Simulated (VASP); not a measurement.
A run of VASP 6.6.1:

File INCAR:

```
SYSTEM = InGaP2
  PREC = Accurate
  ENCUT = 500
  EDIFF = 1E-6
  ISMEAR = 0
  SIGMA = 0.01
  LREAL = .False.
  LASPH = .True.
  NELM = 120
  ALGO = Normal
  ISIF = 2
  LWAVE = .False.
  LCHARG = .True.
  GGA = PS
  LELF = .True.
  LVHAR = .True.
  NBANDS = 26
  GGA_COMPAT = .False.
```

The input KPOINTS:

```
regular mesh
0
Gamma
  6 6 6
  0 0 0
```

The input POSCAR:

```
InGaP2
1.0
    2.0273720000      1.1705040000      6.6343430000
   -2.0273720000      1.1705040000      6.6343430000
    0.0000000000     -2.3410070000      6.6343430000
In Ga P
1 1 2
Direct
    0.5002470000      0.5002470000      0.5002470000
    0.0002190000      0.0002190000      0.0002190000
    0.1195750000      0.1195750000      0.1195750000
    0.6299580000      0.6299580000      0.6299580000
```

Potentials or basis: VASP PAW PBE potentials, release 64 (In_d, Ga_d, P).

Launch:

```bash
$ cat potpaw_PBE.64/In_d/POTCAR potpaw_PBE.64/Ga_d/POTCAR potpaw_PBE.64/P/POTCAR > POTCAR
$ mpirun -np 1 vasp_std > vasp.out
```

Hardware: 1 thread of Intel(R) Xeon(R) Processor (Emerald Rapids) (shared host).

Problem. How long does it take, and how much memory?

Solution. Wall time 4.2 min on 1 thread of Intel(R) Xeon(R) Processor (Emerald Rapids), on a shared host, peak memory 0.43 GiB. Counts: scf iterations 13, k points 32.
